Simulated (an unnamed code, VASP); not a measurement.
YNbN2: VASP beside the unnamed code

```
Y Nb N
1.0
     3.51082    0.00000    0.00000
     0.00000    3.51082    0.00000
     0.00000    0.00000    4.96326
Y Nb N
1 1 2
Direct
  0.50000 0.50000 0.50000
  0.00000 0.00000 0.00000
  0.00000 0.00000 0.50000
  0.50000 0.50000 0.00000
```

Change from the starting cell: species swapped into the SrCaS2 type (P4/mmm, No. 123).

Alike in both runs: task relaxation of cell and atoms; functional PBE; k mesh 6 × 6 × 4; occupations gaussian, width 0.1 eV; no spin polarisation.

|  | VASP | unnamed code |
| --- | --- | --- |
| version | VASP 6.6.1 | unnamed code |
| potentials or method | VASP PAW PBE potentials, release 64 (Y_sv, Nb_sv, N) | scalar-relativistic, plane waves, PAW |
| plane-wave cutoff (eV) | 600 | 420 |
| valence electrons in the cell | 34 | 34 |

|  | VASP | unnamed code | unnamed code less VASP |
| --- | --- | --- | --- |
| gap on the k mesh at the Fermi level, each at its own relaxed structure (eV) | none | none | - |
| relaxed volume (Å³/atom) | 12.43 | 12.47 | +0.047 |
| relaxed length of the cell vector where the two differ most in proportion (Å) | 3.278 | 3.283 | +0.0054 |

A gap of «none» marks a metal or a gap that the smearing closes.

Noted on VASP's run: the volume moved by over 15 %.

Run times:

- unnamed code: 32 s of wall time on 1 thread of an Intel Xeon at 2.5 GHz (Skylake/Cascade Lake), started by `dft run input.yaml --threads 1 --pin off --max-ram 2560MiB --backend cpu --events-out ev --progress --plain --runs-dir out`.

Each run was timed once on a host shared with other jobs, which can slow it. The unnamed code's time covers its whole relaxation, of 7 steps. The unnamed code was a development build.
